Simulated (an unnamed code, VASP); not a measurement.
NaF in VASP and in the unnamed code

```
CELL_PARAMETERS angstrom
0.00000 2.31510 2.31510
2.31510 0.00000 2.31510
2.31510 2.31510 0.00000
ATOMIC_POSITIONS crystal
Na 0.00000 0.00000 0.00000
F 0.50000 0.50000 0.50000
```

Alike in both runs: functional PBEsol; k mesh 18 × 18 × 18; occupations fermi-dirac, width 0.05 eV; no spin polarisation.

The unnamed code relaxed the structure, and its values are those at the end. VASP's run is a single point on that final structure, the one shown.

```csv
,VASP,unnamed code
version,VASP 6.6.1,unnamed code
potentials or method,"VASP PAW PBE potentials, release 64 (Na_pv, F)","PAW with the unnamed code's default frozen-core files, scalar-relativistic"
plane-wave cutoff (eV),520,420
valence electrons in the cell,14,16
```

VASP gave:

| Property | Result |
| --- | --- |
| pressure (GPa) | -0.1 |

Problem. Which values does the unnamed code return?

Solution. Pressure (GPa): 0.0.

VASP's potentials were made for PBE, not for PBEsol. With one functional, cell and mesh, what is left measures potentials, basis and numerics. VASP's potentials hold 14 valence electrons a cell and the unnamed code's 16, so a difference there can come from the potentials and not from the codes.

Time and hardware:

- unnamed code: 12 s of wall time on 1 thread of an Arm Neoverse V1, started by `dft run input.yaml --threads 1 --pin off --max-ram 3072MiB --backend cpu --events-out ev --progress --plain --runs-dir out`.

Each run was timed once on a host shared with other jobs, which can slow it. The unnamed code's time covers its whole relaxation, of 4 steps. The unnamed code was a development build.
